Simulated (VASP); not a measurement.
# LiHF2 (R3m) in VASP: single point with LDA

Aim: the single point of LiHF2 with LDA.

All numbers are computed with VASP 6.6.1; they aren't measurements. Logs are shortened: lines on timing, memory, paths and dates and some standing lists are left out, and cuts for length are marked.

## (1) The cell of the first run

The structure is trigonal, space group R3m (No. 160). The conventional cell has a = 2.886 Å, b = 2.886 Å, c = 12.989 Å, α = 90.00°, β = 90.00°, γ = 120.00°. Li (site symmetry 3m) has 6 F at 1.86 to 2.07 Å and 3 H at 2.58 Å within 2.6 Å. Within 1.5 Å of H (site symmetry 3m) lie 2 F at 1.14 Å. F (site symmetry 3m) has 1 H at 1.14 Å within 1.5 Å. Within 1.5 Å of F (site symmetry 3m) lie 1 H at 1.14 Å.

## (2) Single point, LDA (all Li atoms moved -0.200 Å, as atom 1 along Cartesian [0 0 1])

INCAR reads:

```
ALGO = Normal
EDIFF = 1E-6
ENCUT = 750
GGA = CA
GGA_COMPAT = F
ISIF = 2
ISMEAR = 0
LASPH = T
LCHARG = F
LREAL = F
LWAVE = F
NBANDS = 17
NELM = 120
PREC = Accurate
SIGMA = 0.05
```

KPOINTS reads:

```
k-points
0
Gamma
  9 9 9
```

POSCAR reads:

```
LiHF2
1.0
    1.4427881604      0.8329941328      4.3296110341
   -1.4427881604      0.8329941328      4.3296110341
    0.0000000000     -1.6659882656      4.3296110341
Li H F
1 1 2
Direct
   -0.0153978420     -0.0153978420     -0.0153978420
    0.5000000000      0.5000000000      0.5000000000
    0.4125119035      0.4125119035      0.4125119035
    0.5874880965      0.5874880965      0.5874880965
```

Potentials or basis: VASP PAW LDA potentials, release 64 (Li_sv, H, F).

Run with:

```bash
$ cat potpaw_LDA.64/Li_sv/POTCAR potpaw_LDA.64/H/POTCAR potpaw_LDA.64/F/POTCAR > POTCAR
$ mpirun -np 1 vasp_std > vasp.out
```

OUTCAR:

```text
EDIFF = 1E-6
   ENCUT = 750
   GGA = CA
   ISIF = 2
   ISMEAR = 0
   LASPH = T
   LREAL = F
   NELM = 120
   PREC = Accurate

 ion  position               nearest neighbor table
   1  0.985  0.985  0.985-   4 1.86   4 1.86   4 1.86   3 2.07   3 2.07   3 2.07
   2  0.500  0.500  0.500-   3 1.14   4 1.14
   3  0.413  0.413  0.413-   2 1.14   1 2.07   1 2.07   1 2.07
   4  0.587  0.587  0.587-   2 1.14   1 1.86   1 1.86   1 1.86

  LATTYP: Found a trigonal (rhomboedric) cell.
 ALAT       =     4.6390784222
 COS(alpha) =     0.8065486758

  Lattice vectors:

 A1 = (   1.4427881604,   0.8329941328,   4.3296110341)
 A2 = (  -1.4427881604,   0.8329941328,   4.3296110341)
 A3 = (   0.0000000000,  -1.6659882656,   4.3296110341)

Analysis of symmetry for initial positions (statically):
=====================================================================
 Subroutine PRICEL returns:
 Original cell was already a primitive cell.

 Routine SETGRP: Setting up the symmetry group for a
 trigonal (rhombohedral) supercell.

 Subroutine GETGRP returns: Found  6 space group operations
 (whereof  6 operations were pure point group operations)
 out of a pool of 12 trial point group operations.

The static configuration has the point symmetry C_3v.

Analysis of symmetry for dynamics (positions and initial velocities):
=====================================================================
 Subroutine PRICEL returns:
 Original cell was already a primitive cell.

 Routine SETGRP: Setting up the symmetry group for a
 trigonal (rhombohedral) supercell.

 Subroutine GETGRP returns: Found  6 space group operations
 (whereof  6 operations were pure point group operations)
 out of a pool of 12 trial point group operations.

The dynamic configuration has the point symmetry C_3v.

 Subroutine INISYM returns: Found  6 space group operations
 (whereof  6 operations are pure point group operations),
 and found     1 'primitive' translations

----------------------------------------------------------------------------------------

                                     Primitive cell

  volume of cell :      31.2208

  direct lattice vectors                    reciprocal lattice vectors
     1.442788160  0.832994133  4.329611034     0.346551222  0.200081441  0.076989210
    -1.442788160  0.832994133  4.329611034    -0.346551222  0.200081441  0.076989210
     0.000000000 -1.665988266  4.329611034     0.000000000 -0.400162883  0.076989210

  length of vectors
     4.639078422  4.639078422  4.639078422     0.407501744  0.407501744  0.407501744

  position of ions in fractional coordinates (direct lattice)
     0.984602158  0.984602158  0.984602158
     0.500000000  0.500000000  0.500000000
     0.412511903  0.412511903  0.412511903
     0.587488097  0.587488097  0.587488097

  ion indices of the primitive-cell ions
   primitive index   ion index
                 1           1
                 2           2
                 3           3
                 4           4

----------------------------------------------------------------------------------------

 KPOINTS: k-points

Automatic generation of k-mesh.
 Grid dimensions read from file:
 generate k-points for:    9    9    9

 Generating k-lattice:

  Cartesian coordinates                     Fractional coordinates (reciprocal lattice)
     0.038505691  0.022231271  0.008554357     0.111111111  0.000000000  0.000000000
    -0.038505691  0.022231271  0.008554357     0.000000000  0.111111111  0.000000000
     0.000000000 -0.044462543  0.008554357     0.000000000  0.000000000  0.111111111

  Length of vectors
     0.045277972  0.045277972  0.045277972

  Shift w.r.t. Gamma in fractional coordinates (k-lattice)
     0.000000000  0.000000000  0.000000000

 Subroutine IBZKPT returns following result:
 ===========================================

 Found     85 irreducible k-points:

 Following reciprocal coordinates:
            Coordinates               Weight
  0.000000  0.000000  0.000000      1.000000
  0.111111  0.000000  0.000000      6.000000
  0.222222  0.000000  0.000000      6.000000
  0.333333  0.000000  0.000000      6.000000
  0.444444  0.000000  0.000000      6.000000
  0.111111  0.111111  0.000000      6.000000
[... 16 lines left out ...]
 -0.333333  0.333333  0.000000      6.000000
  0.444444  0.444444  0.000000      6.000000
 [... further k-points ...]
   k-points           NKPTS =     85   k-points in BZ     NKDIM =     85   number of bands    NBANDS=     17
   number of dos      NEDOS =    301   number of ions     NIONS =      4
   total plane-waves  NPLWV =  74088
   dimension x,y,z NGX =    42 NGY =   42 NGZ =   42
   dimension x,y,z NGXF=    84 NGYF=   84 NGZF=   84
   ions per type =               1   1   2
   NGX,Y,Z   is equivalent  to a cutoff of  15.05, 15.05, 15.05 a.u.
   NGXF,Y,Z  is equivalent  to a cutoff of  30.10, 30.10, 30.10 a.u.
 SYSTEM =  unknown system
   PREC   = accura    normal or accurate (medium, high low for compatibility)
   ISTART =      0    job   : 0-new  1-cont  2-samecut
   ICHARG =      2    charge: 1-file 2-atom 10-const
   ISPIN  =      1    spin polarized calculation?
   LNONCOLLINEAR =      F non collinear calculations
   LSORBIT =      F    spin-orbit coupling
   LASPH  =      T    aspherical Exc in radial PAW
   ENCUT  =  750.0 eV  55.12 Ry    7.42 a.u.  10.36 10.36 10.36*2*pi/ulx,y,z
   NELM   =    120;   NELMIN=  2; NELMDL= -5     # of ELM steps
   EDIFF  = 0.1E-05   stopping-criterion for ELM
   LREAL  =      F    real-space projection
   EDIFFG = 0.1E-04   stopping-criterion for IOM
   NSW    =      0    number of steps for IOM
   IBRION =     -1    ionic relax: 0-MD 1-quasi-New 2-CG
   NFREE  =      0    steps in history (QN), initial steepest desc. (CG)
   ISIF   =      2    stress and relaxation
   ISYM   =      2    0-nonsym 1-usesym 2-fastsym
   POTIM  = 0.5000    time-step for ionic-motion
   TEBEG  =    0.0;   TEEND  =   0.0 temperature during run
   PSTRESS=    0.0 pullay stress
   NELECT =      18.0000    total number of electrons
   NUPDOWN=      -1.0000    fix difference up-down
   EMIN   =  10.00;   EMAX   =-10.00  energy-range for DOS
   EFERMI =   0.00;   METHOD = LEGACY
   ISMEAR =     0;   SIGMA  =   0.05  broadening in eV -4-tet -1-fermi 0-gaus
   EFERMI_NEDOS =   21; number of points for ismear=-14 and -15
   IALGO  =     38    algorithm
   IMIX   =      4    mixing-type and parameters
     AMIX     =   0.40;   BMIX     =  1.00
     AMIX_MAG =   1.60;   BMIX_MAG =  1.00
  volume/ion in A,a.u.               =       7.81        52.67
  Fermi-wavevector in a.u.,A,eV,Ry     =   1.362545  2.574836 25.259601  1.856528
  Thomas-Fermi vector in A             =   2.489025
   LORBIT       =      0    0 simple, 1 ext, 2 COOP (PROOUT), +10 PAW based schemes
   GGA     = CA    functional components
   LHFCALC =     F    Hartree Fock is set to
   AEXX    =    0.0000 exact exchange contribution
   IVDW    =     0    specifies the selected vdW correction
   LEPSILON=     F    determine dielectric tensor
   LRPA    =     F    only Hartree local field effects (RPA)
 non-spin polarized calculation
 Gauss-broadening in eV      SIGMA  =   0.05
  energy-cutoff  :      750.00
  volume of cell :       31.22
 maximum number of plane-waves:      1477
 NGX is ok and might be reduce to    42
   NGX = 21   NGY = 21   NGZ = 21

 number of electron      17.9999997 magnetization

 Free energy of the ion-electron system (eV)
  ---------------------------------------------------
  ext. energy  EPLUGINS =         0.00000000
  ---------------------------------------------------
  free energy    TOTEN  =       -19.74405711 eV

  energy without entropy =      -19.74405711  energy(sigma->0) =      -19.74405711

 E-fermi :  -2.0074     XC(G=0): -10.1825

 val. band max:       -2.3122350232   @ k =   0.4444   0.4444   0.4444
 cond. band min:       5.5194147883   @ k =   0.0000   0.0000   0.0000
 fundamental gap:      7.8316498115
 Fermi energy:        -2.0073922890

 k-point     1 :       0.0000    0.0000    0.0000
  band No.  band energies     occupation
      1     -41.9462      2.00000
      2     -23.6804      2.00000
      3     -21.8366      2.00000
      4      -8.6195      2.00000
      5      -3.6110      2.00000
      6      -3.6110      2.00000
[... 9 lines left out ...]
     16      21.6432      0.00000
     17      21.6432      0.00000

 k-point     2 :       0.1111    0.0000    0.0000
  band No.  band energies     occupation
      1     -41.9405      2.00000
      2     -23.6425      2.00000
      3     -21.8124      2.00000
      4      -8.5531      2.00000
      5      -3.8872      2.00000
      6      -3.6676      2.00000
[... 9 lines left out ...]
     16      19.1950      0.00000
     17      21.5908      0.00000

 k-point     3 :       0.2222    0.0000    0.0000
  band No.  band energies     occupation
      1     -41.9262      2.00000
      2     -23.5442      2.00000
      3     -21.7508      2.00000
      4      -8.3839      2.00000
      5      -4.5249      2.00000
      6      -3.8068      2.00000
[... 9 lines left out ...]
     16      17.5477      0.00000
     17      21.3794      0.00000

 k-point     4 :       0.3333    0.0000    0.0000
  band No.  band energies     occupation
      1     -41.9098      2.00000
      2     -23.4280      2.00000
      3     -21.6801      2.00000
      4      -8.1940      2.00000
      5      -5.1719      2.00000
      6      -3.9588      2.00000
[... 9 lines left out ...]
     16      17.5389      0.00000
     17      20.7974      0.00000
[... 343 lines left out ...]
      1     -41.8945      2.00000
      2     -23.2363      2.00000
      3     -21.7275      2.00000
      4      -7.6413      2.00000
      5      -5.4650      2.00000
      6      -4.6261      2.00000
[... 9 lines left out ...]
     16      18.0118      0.00000
     17      20.7408      0.00000

 k-point    23 :      -0.3333    0.3333    0.0000
  band No.  band energies     occupation
      1     -41.8917      2.00000
      2     -23.2415      2.00000
      3     -21.6757      2.00000
      4      -7.7537      2.00000
      5      -5.3004      2.00000
      6      -4.8653      2.00000
[... 9 lines left out ...]
     16      18.1060      0.00000
     17      21.3901      0.00000

 k-point    24 :       0.4444    0.4444    0.0000
  band No.  band energies     occupation
      1     -41.8991      2.00000
      2     -23.2406      2.00000
      3     -21.7933      2.00000
      4      -7.5151      2.00000
      5      -5.6723      2.00000
      6      -4.2224      2.00000
[... 9 lines left out ...]
     16      17.2621      0.00000
     17      20.9021      0.00000

 [... further k-points ...]

------------------------ aborting loop because EDIFF is reached ----------------------------------------

  FORCE on cell =-STRESS in cart. coord.  units (eV):
  Direction    XX          YY          ZZ          XY          YZ          ZX
  --------------------------------------------------------------------------------------
  -------------------------------------------------------------------------------------
  Total        0.1392070      0.1392070      0.0831179      0.0000000      0.0000000      0.0000000
  in kB        7.1437612      7.1437612      4.2654079      0.0000000      0.0000000      0.0000000
  external PRESSURE =       6.1843101 kB  Pullay stress =       0.0000000 kB

 VOLUME and BASIS-vectors are now :
 -----------------------------------------------------------------------------
  energy-cutoff  :      750.00
  volume of cell :       31.22
      direct lattice vectors                 reciprocal lattice vectors
     1.442788160  0.832994133  4.329611034     0.346551222  0.200081441  0.076989210
    -1.442788160  0.832994133  4.329611034    -0.346551222  0.200081441  0.076989210
     0.000000000 -1.665988266  4.329611034     0.000000000 -0.400162883  0.076989210

 POSITION                                       TOTAL-FORCE (eV/Angst)
 -----------------------------------------------------------------------------------
      0.00000      0.00000     12.78883         0.000000      0.000000      0.903977
      0.00000      0.00000      6.49442         0.000000     -0.000000     -0.899283
      0.00000      0.00000      5.35805         0.000000     -0.000000     -0.014977
      0.00000      0.00000      7.63078         0.000000     -0.000000      0.010283
 -----------------------------------------------------------------------------------
    total drift:                                0.000000     -0.000000     -0.000141

  FREE ENERGIE OF THE ION-ELECTRON SYSTEM (eV)
  ---------------------------------------------------
  free  energy   TOTEN  =       -19.7440571075 eV

  energy  without entropy=      -19.7440571075  energy(sigma->0) =      -19.74405711
```

Wall time 2.1 min (1 thread of Intel Xeon 8481C, shared host); peak memory 0.24 GiB.

Results:

```yaml
Free_energy: -19.7441 eV
Pressure: 0.6 GPa
Largest_force: 0.904 eV/Å
Band_gap_on_the_k_mesh: 7.83 eV (least direct gap 7.90 eV)
```

Forces in eV/Å, atoms in the order of the input:
```
Li   0.000  0.000  0.904
H    0.000  0.000 -0.899
F    0.000  0.000 -0.015
F    0.000  0.000  0.010
```

Caveat: the cell differs from its parent crystal (all Li atoms moved -0.200 Å, as atom 1 along Cartesian [0 0 1]).
